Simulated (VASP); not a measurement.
Al12Cl: single point with PBEsol

Al12Cl, a slab with vacuum:

```
CELL_PARAMETERS angstrom
5.72757 0.00000 0.00000
2.86378 4.96022 0.00000
0.00000 0.00000 16.67654
ATOMIC_POSITIONS crystal
Al 0.16667 0.16667 0.05996
Al 0.66667 0.16667 0.05996
Al 0.16667 0.66667 0.05996
Al 0.66667 0.66667 0.05996
Al 0.83185 0.33464 0.19519
Al 0.33562 0.33469 0.19529
Al 0.83528 0.83180 0.19956
Al 0.33122 0.83992 0.19639
Al 0.00610 0.00549 0.33169
Al 0.49079 0.00520 0.33166
Al 0.00868 0.48439 0.33508
Al 0.50299 0.49696 0.33014
Cl 0.93547 0.63679 0.46149
```

* Program: VASP 6.6.1
* Task: single point
* Functional: PBEsol
* Potentials or basis: VASP PAW PBE potentials, release 64 (Al, Cl)
* Cutoff: 400 eV
* k mesh: 3 × 3 × 1
* Occupations: gaussian, width 0.05 eV
* Spin: no spin polarisation
* Dipole correction: no
* Further INCAR settings: ALGO = Normal; EDIFF = 1e-06; NBANDS = 34; NELMDL = -8

```yaml
Largest_force: 0.220 eV/Å
Band_gap_on_the_k_mesh: zero (an odd number of electrons rules out a gap without spin polarisation)
```

Forces on the atoms (eV/Å):
```
Al   0.005  0.027 -0.121
Al   0.004  0.019 -0.024
Al   0.054 -0.018  0.085
Al  -0.043 -0.017  0.072
Al  -0.004  0.024 -0.004
Al  -0.006  0.026  0.000
Al  -0.003 -0.026  0.056
Al  -0.004  0.066 -0.096
Al   0.002 -0.051  0.000
Al  -0.008 -0.052 -0.002
Al  -0.002  0.008  0.220
Al   0.002  0.014 -0.102
Cl   0.003 -0.020 -0.084
```

Levels at points of the mesh, in eV from the Fermi level:
```
           k point  band 19  band 20  band 21  band 22  band 23  band 24  band 25  band 26
(0.00, 0.00, 0.00)    -2.17    -1.96    -0.15    -0.01     0.06     0.24     0.39     0.56
```

Wall time 3.8 min on 1 thread of Intel Xeon 8259CL (shared host), peak memory 0.42 GiB.

Caveat: the k points lie up to 0.42 Å⁻¹ apart, too coarse for converged energies and pressures of a metal; there is no dipole correction, which matters where the two faces differ; the PAW data sets were made with another functional, which shifts forces and pressure a little.
